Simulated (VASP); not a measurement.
# Nb (Im-3m) in VASP: single point with PBEsol+D4

Aim: the single point of Nb with PBEsol+D4.

All numbers are computed with VASP 6.6.1; they aren't measurements. Logs are shortened: lines on timing, memory, paths and dates and some standing lists are left out, and cuts for length are marked.

### 1 The cell of the first run

The structure is cubic, space group Im-3m (No. 229). The conventional cell has a = 3.262 Å, b = 3.262 Å, c = 3.262 Å, α = 90.00°, β = 90.00°, γ = 90.00°. Within 3.7 Å of Nb (site symmetry m-3m) lie 14 Nb at 2.82 to 3.26 Å.

### 2 Single point, PBEsol+D4

Contents of INCAR:

```
SYSTEM = Nb
PREC     = Accurate       ! precision mode
ENCUT    = 500            ! plane-wave cutoff, eV
EDIFF    = 1E-6           ! SCF threshold, eV
ISMEAR   = 0              ! smearing method
SIGMA    = 0.1            ! smearing width, eV
LREAL    = .False.        ! projectors in reciprocal space
LASPH    = .True.         ! aspherical terms in the spheres
NELM     = 120            ! most SCF steps
ALGO     = Normal         ! electronic algorithm
ISIF     = 2              ! what is computed and relaxed
LWAVE    = .False.        ! write WAVECAR
LCHARG   = .False.        ! write CHGCAR
GGA      = PS             ! functional
IVDW     = 13             ! dispersion correction
NBANDS   = 12             ! bands
GGA_COMPAT= .False.
```

Contents of KPOINTS:

```
regular mesh
0
Gamma
  18 18 18
  0 0 0
```

Contents of POSCAR:

```
Nb
1.0
   -1.6309549149      1.6309549149      1.6309549149
    1.6309549149     -1.6309549149      1.6309549149
    1.6309549149      1.6309549149     -1.6309549149
Nb
1
Direct
    0.0000000000      0.0000000000      0.0000000000
```

Potentials or basis: VASP PAW PBE potentials, release 64 (Nb_sv).

Started as:

```sh
$ cat potpaw_PBE.64/Nb_sv/POTCAR > POTCAR
$ mpirun -np 1 vasp_std > vasp.out
```

OUTCAR:

```text
SYSTEM = Nb
   PREC = Accurate
   ENCUT = 500
   EDIFF = 1E-6
   ISMEAR = 0
   LREAL = .False.
   LASPH = .True.
   NELM = 120
   ISIF = 2
   GGA = PS
   IVDW = 13

 ion  position               nearest neighbor table
   1  0.000  0.000  0.000-

  LATTYP: Found a body centered cubic cell.
 ALAT       =     3.2619098298

  Lattice vectors:

 A1 = (  -1.6309549149,   1.6309549149,   1.6309549149)
 A2 = (   1.6309549149,  -1.6309549149,   1.6309549149)
 A3 = (   1.6309549149,   1.6309549149,  -1.6309549149)

Analysis of symmetry for initial positions (statically):
=====================================================================
 Subroutine PRICEL returns:
 Original cell was already a primitive cell.

 Routine SETGRP: Setting up the symmetry group for a
 body centered cubic supercell.

 Subroutine GETGRP returns: Found 48 space group operations
 (whereof 48 operations were pure point group operations)
 out of a pool of 48 trial point group operations.

The static configuration has the point symmetry O_h .

Analysis of symmetry for dynamics (positions and initial velocities):
=====================================================================
 Subroutine PRICEL returns:
 Original cell was already a primitive cell.

 Routine SETGRP: Setting up the symmetry group for a
 body centered cubic supercell.

 Subroutine GETGRP returns: Found 48 space group operations
 (whereof 48 operations were pure point group operations)
 out of a pool of 48 trial point group operations.

The dynamic configuration has the point symmetry O_h .

 Subroutine INISYM returns: Found 48 space group operations
 (whereof 48 operations are pure point group operations),
 and found     1 'primitive' translations

----------------------------------------------------------------------------------------

                                     Primitive cell

  volume of cell :      17.3535

  direct lattice vectors                    reciprocal lattice vectors
    -1.630954915  1.630954915  1.630954915     0.000000000  0.306568867  0.306568867
     1.630954915 -1.630954915  1.630954915     0.306568867  0.000000000  0.306568867
     1.630954915  1.630954915 -1.630954915     0.306568867  0.306568867  0.000000000

  length of vectors
     2.824896777  2.824896777  2.824896777     0.433553849  0.433553849  0.433553849

  position of ions in fractional coordinates (direct lattice)
     0.000000000  0.000000000  0.000000000

  ion indices of the primitive-cell ions
   primitive index   ion index
                 1           1

----------------------------------------------------------------------------------------

 KPOINTS: regular mesh

Automatic generation of k-mesh.
 Grid dimensions read from file:
 generate k-points for:   18   18   18

 Generating k-lattice:

  Cartesian coordinates                     Fractional coordinates (reciprocal lattice)
     0.000000000  0.017031604  0.017031604     0.055555556  0.000000000  0.000000000
     0.017031604  0.000000000  0.017031604     0.000000000  0.055555556  0.000000000
     0.017031604  0.017031604  0.000000000     0.000000000  0.000000000  0.055555556

  Length of vectors
     0.024086325  0.024086325  0.024086325

  Shift w.r.t. Gamma in fractional coordinates (k-lattice)
     0.000000000  0.000000000  0.000000000

 Subroutine IBZKPT returns following result:
 ===========================================

 Found    195 irreducible k-points:

 Following reciprocal coordinates:
            Coordinates               Weight
  0.000000  0.000000  0.000000      1.000000
  0.055556  0.000000  0.000000     12.000000
  0.111111  0.000000  0.000000     12.000000
  0.166667  0.000000  0.000000     12.000000
  0.222222  0.000000  0.000000     12.000000
  0.277778  0.000000  0.000000     12.000000
[... 16 lines left out ...]
  0.333333  0.111111 -0.000000     48.000000
  0.388889  0.111111  0.000000     48.000000
 [... further k-points ...]
   k-points           NKPTS =    195   k-points in BZ     NKDIM =    195   number of bands    NBANDS=     12
   number of dos      NEDOS =    301   number of ions     NIONS =      1
   total plane-waves  NPLWV =  13824
   dimension x,y,z NGX =    24 NGY =   24 NGZ =   24
   dimension x,y,z NGXF=    48 NGYF=   48 NGZF=   48
   ions per type =               1
   NGX,Y,Z   is equivalent  to a cutoff of  14.12, 14.12, 14.12 a.u.
   NGXF,Y,Z  is equivalent  to a cutoff of  28.25, 28.25, 28.25 a.u.
 SYSTEM =  Nb
   PREC   = accura    normal or accurate (medium, high low for compatibility)
   ISTART =      0    job   : 0-new  1-cont  2-samecut
   ICHARG =      2    charge: 1-file 2-atom 10-const
   ISPIN  =      1    spin polarized calculation?
   LNONCOLLINEAR =      F non collinear calculations
   LSORBIT =      F    spin-orbit coupling
   LASPH  =      T    aspherical Exc in radial PAW
   ENCUT  =  500.0 eV  36.75 Ry    6.06 a.u.   5.15  5.15  5.15*2*pi/ulx,y,z
   NELM   =    120;   NELMIN=  2; NELMDL= -5     # of ELM steps
   EDIFF  = 0.1E-05   stopping-criterion for ELM
   LREAL  =      F    real-space projection
   EDIFFG = 0.1E-04   stopping-criterion for IOM
   NSW    =      0    number of steps for IOM
   IBRION =     -1    ionic relax: 0-MD 1-quasi-New 2-CG
   NFREE  =      0    steps in history (QN), initial steepest desc. (CG)
   ISIF   =      2    stress and relaxation
   ISYM   =      2    0-nonsym 1-usesym 2-fastsym
   POTIM  = 0.5000    time-step for ionic-motion
   TEBEG  =    0.0;   TEEND  =   0.0 temperature during run
   PSTRESS=    0.0 pullay stress
   NELECT =      13.0000    total number of electrons
   NUPDOWN=      -1.0000    fix difference up-down
   EMIN   =  10.00;   EMAX   =-10.00  energy-range for DOS
   EFERMI =   0.00;   METHOD = LEGACY
   ISMEAR =     0;   SIGMA  =   0.10  broadening in eV -4-tet -1-fermi 0-gaus
   EFERMI_NEDOS =   21; number of points for ismear=-14 and -15
   IALGO  =     38    algorithm
   IMIX   =      4    mixing-type and parameters
     AMIX     =   0.40;   BMIX     =  1.00
     AMIX_MAG =   1.60;   BMIX_MAG =  1.00
  volume/ion in A,a.u.               =      17.35       117.11
  Fermi-wavevector in a.u.,A,eV,Ry     =   1.486828  2.809697 30.077812  2.210657
  Thomas-Fermi vector in A             =   2.600065
   LORBIT       =      0    0 simple, 1 ext, 2 COOP (PROOUT), +10 PAW based schemes
   GGA     = PS    functional components
   LHFCALC =     F    Hartree Fock is set to
   AEXX    =    0.0000 exact exchange contribution
   IVDW    =    13    specifies the selected vdW correction
   LEPSILON=     F    determine dielectric tensor
   LRPA    =     F    only Hartree local field effects (RPA)
 non-spin polarized calculation
 Gauss-broadening in eV      SIGMA  =   0.10
  energy-cutoff  :      500.00
  volume of cell :       17.35
 maximum number of plane-waves:       466
 NGX is ok and might be reduce to    24

 number of electron      13.0000001 magnetization

 Free energy of the ion-electron system (eV)
  ---------------------------------------------------
  ext. energy  EPLUGINS =         0.00000000
  ---------------------------------------------------
  free energy    TOTEN  =       -10.95445375 eV

  energy without entropy =      -10.94672191  energy(sigma->0) =      -10.95058783

 E-fermi :  11.5584     XC(G=0): -12.8238

 val. band max:       11.5494398657   @ k =   0.2778   0.1111   0.1111
 cond. band min:      11.5693279595   @ k =   0.2778   0.1111   0.0556
 fundamental gap:      0.0198880938
 Fermi energy:        11.5583702452

 k-point     1 :       0.0000    0.0000    0.0000
  band No.  band energies     occupation
      1     -42.6551      2.00000
      2     -17.8850      2.00000
      3     -17.8850      2.00000
      4     -17.8850      2.00000
      5       5.5336      2.00000
      6      11.9240      0.00000
      7      11.9240      0.00000
      8      11.9240      0.00000
      9      14.9601      0.00000
     10      14.9601      0.00000
     11      25.8838      0.00000
     12      25.8838      0.00000

 k-point     2 :       0.0556    0.0000    0.0000
  band No.  band energies     occupation
      1     -42.6467      2.00000
      2     -17.9355      2.00000
      3     -17.9002      2.00000
      4     -17.8855      2.00000
      5       5.6679      2.00000
      6      11.8397      0.00007
      7      11.9046      0.00000
      8      12.0526      0.00000
      9      14.8258      0.00000
     10      14.9595      0.00000
     11      25.9982      0.00000
     12      26.1156      0.00000

 k-point     3 :       0.1111    0.0000    0.0000
  band No.  band energies     occupation
      1     -42.6222      2.00000
      2     -18.0789      2.00000
      3     -17.9435      2.00000
      4     -17.8869      2.00000
      5       6.0518      2.00000
      6      11.6073      0.48921
      7      11.8228      0.00018
      8      12.4341      0.00000
      9      14.5413      0.00000
     10      14.9651      0.00000
     11      26.2838      0.00000
     12      26.7887      0.00000
[... 286 lines left out ...]
 k-point    23 :       0.3333    0.1111   -0.0000
  band No.  band energies     occupation
      1     -42.3915      2.00000
      2     -19.2204      2.00000
      3     -18.3613      2.00000
      4     -17.9650      2.00000
      5       8.1941      2.00000
      6      10.0649      2.00000
      7      12.1765      0.00000
      8      14.7367      0.00000
      9      15.8013      0.00000
     10      17.7730      0.00000
     11      24.4297      0.00000
     12      25.3827      0.00000

 k-point    24 :       0.3889    0.1111    0.0000
  band No.  band energies     occupation
      1     -42.3675      2.00000
      2     -19.3260      2.00000
      3     -18.4114      2.00000
      4     -17.9676      2.00000
      5       8.0843      2.00000
      6       9.9378      2.00000
      7      12.7933      0.00000
      8      14.8611      0.00000
      9      16.0141      0.00000
     10      18.6543      0.00000
     11      23.8852      0.00000
     12      24.4561      0.00000

 [... further k-points ...]

------------------------ aborting loop because EDIFF is reached ----------------------------------------

  DFT-D4 for vdW energy calculation

  Edisp (eV):   -0.20219

  FORCE on cell =-STRESS in cart. coord.  units (eV):
  Direction    XX          YY          ZZ          XY          YZ          ZX
  --------------------------------------------------------------------------------------
  -------------------------------------------------------------------------------------
  Total      -0.03926    -0.03926    -0.03926    -0.00000     0.00000    -0.00000
  in kB      -3.62503    -3.62503    -3.62503    -0.00000     0.00000    -0.00000
  external pressure =       -3.63 kB  Pullay stress =        0.00 kB

 VOLUME and BASIS-vectors are now :
 -----------------------------------------------------------------------------
  energy-cutoff  :      500.00
  volume of cell :       17.35
      direct lattice vectors                 reciprocal lattice vectors
    -1.630954915  1.630954915  1.630954915     0.000000000  0.306568867  0.306568867
     1.630954915 -1.630954915  1.630954915     0.306568867  0.000000000  0.306568867
     1.630954915  1.630954915 -1.630954915     0.306568867  0.306568867  0.000000000

 POSITION                                       TOTAL-FORCE (eV/Angst)
 -----------------------------------------------------------------------------------
      0.00000      0.00000      0.00000        -0.000000     -0.000000      0.000000
 -----------------------------------------------------------------------------------
    total drift:                                0.000000      0.000000     -0.000000

  FREE ENERGIE OF THE ION-ELECTRON SYSTEM (eV)
  ---------------------------------------------------
  free  energy   TOTEN  =       -11.1566390036 eV

  energy  without entropy=      -11.1489071696  energy(sigma->0) =      -11.15277309
```

It took 30 s on 1 thread of Intel Xeon 8481C, shared host; peak memory 0.17 GiB.

Results:

- Free energy: -11.1566 eV
- Pressure: -0.4 GPa
- Band gap on the k mesh: zero (an odd number of electrons rules out a gap without spin polarisation)
- Dispersion energy per atom: -0.202 eV

Levels at points of the mesh, in eV from the Fermi level:
```tsv
k point	band 4	band 5	band 6	band 7	band 8	band 9
(0.00, 0.00, 0.00)	-29.44	-6.02	0.37	0.37	0.37	3.40
(0.50, 0.00, 0.00)	-29.46	-3.89	-1.77	2.48	3.46	4.18
(0.50, 0.50, 0.50)	-30.49	-3.95	-3.95	5.91	5.91	5.91
```

Caveat: the PAW data sets were made with another functional, which shifts forces and pressure a little.
